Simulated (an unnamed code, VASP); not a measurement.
## BaHfO3 in VASP and in the unnamed code

File POSCAR:

```
BaHfO3
1.0
    4.1770517733      0.0000000000      0.0000000000
    0.0000000000      4.1770517733      0.0000000000
    0.0000000000      0.0000000000      4.1770487555
Ba Hf O
1 1 3
Direct
    0.5000000000      0.5000000000      0.9979971618
    0.0000000000      0.0000000000      0.4979944599
    0.0000000000      0.5000000000      0.4980131256
    0.5000000000      0.0000000000      0.4980131256
    0.0000000000      0.0000000000      0.9980039171
```

The input INCAR.step1:

```
PREC = Accurate
ENCUT = 520
EDIFF = 1E-5
ISMEAR = 0
SIGMA = 0.01
LREAL = False
LASPH = True
NELM = 60
ALGO = Normal
ISIF = 2
LWAVE = True
LCHARG = False
NBANDS = 27
GGA = PE
KPAR = 2
```

The input INCAR.step2:

```
PREC = Accurate
ENCUT = 520
EDIFF = 1E-6
ISMEAR = 0
SIGMA = 0.01
LREAL = False
LASPH = True
NELM = 60
ALGO = Normal
ISIF = 2
LWAVE = False
LCHARG = False
GGA = PE
LHFCALC = True
AEXX = 1.0
ALDAC = 0.0
AGGAC = 0.0
PRECFOCK = Fast
NBANDS = 27
ISTART = 1
KPAR = 2
```

File KPOINTS:

```
Automatic mesh
0
Gamma
  4 4 4
```

Input for the unnamed code:

```yaml
crystal:
  lattice:
    - [4.1770517733, 0.0, 0.0]
    - [0.0, 4.1770517733, 0.0]
    - [0.0, 0.0, 4.1770487555]
  atoms:
    - { symbol: Ba, position: [0.5, 0.5, 0.9979971618] }
    - { symbol: Hf, position: [0.0, 0.0, 0.4979944599] }
    - { symbol: O, position: [0.0, 0.5, 0.4980131256] }
    - { symbol: O, position: [0.5, 0.0, 0.4980131256] }
    - { symbol: O, position: [0.0, 0.0, 0.9980039171] }
kpoints:
  mp_grid: { grid: [4, 4, 4] }
  band_path:
    path:
      - [0.0, 0.0, 0.0]
      - [0.0, 0.5000001204, 0.0]
      - [0.5000001204, 0.5000001204, 0.0]
      - [0.5000001204, 0.5000001204, 0.4999997592]
    npoints: 1
hamiltonian:
  xc: hf
scf:
  occupations: { method: fixed }
  n_extra_bands: 5
output:
  forces: true
  stress: true
  eigenvalues: true
```

Alike in both runs: task single point; functional HF; k mesh 4 × 4 × 4; no spin polarisation.

|  | VASP | unnamed code |
| --- | --- | --- |
| version | VASP 6.6.1 | unnamed code |
| potentials or method | VASP PAW PBE potentials, release 64 (Ba_sv, Hf_pv, O) | plane waves, PAW |
| plane-wave cutoff (eV) | 520 | 420 |
| occupations | gaussian, width 0.01 eV | fixed |
| valence electrons in the cell | 38 | 54 |

```tsv
	VASP	unnamed code	unnamed code less VASP
gap on the k mesh at the Fermi level (eV)	13.51	13.71	+0.199
pressure (GPa)	2.1	5.4	+3.28
```

VASP's potentials were made for PBE, not for HF. VASP's potentials hold 38 valence electrons a cell and the unnamed code's 54, so a difference there can come from the potentials and not from the codes. The unnamed code's warnings: stress exchange threshold loose, stress scf threshold loose, structure snapped to symmetry.

Spin-orbit coupling is off throughout.

Time and hardware:

- unnamed code: 31 s of wall time on 1 NVIDIA H100 GPU, with 2 threads of an AMD EPYC 7R13 (Zen 3).

Each run was timed once on a shared host, so it is rough. A run may also have computed things that aren't shown. The unnamed code was a development build. These times show the scale of the cost.
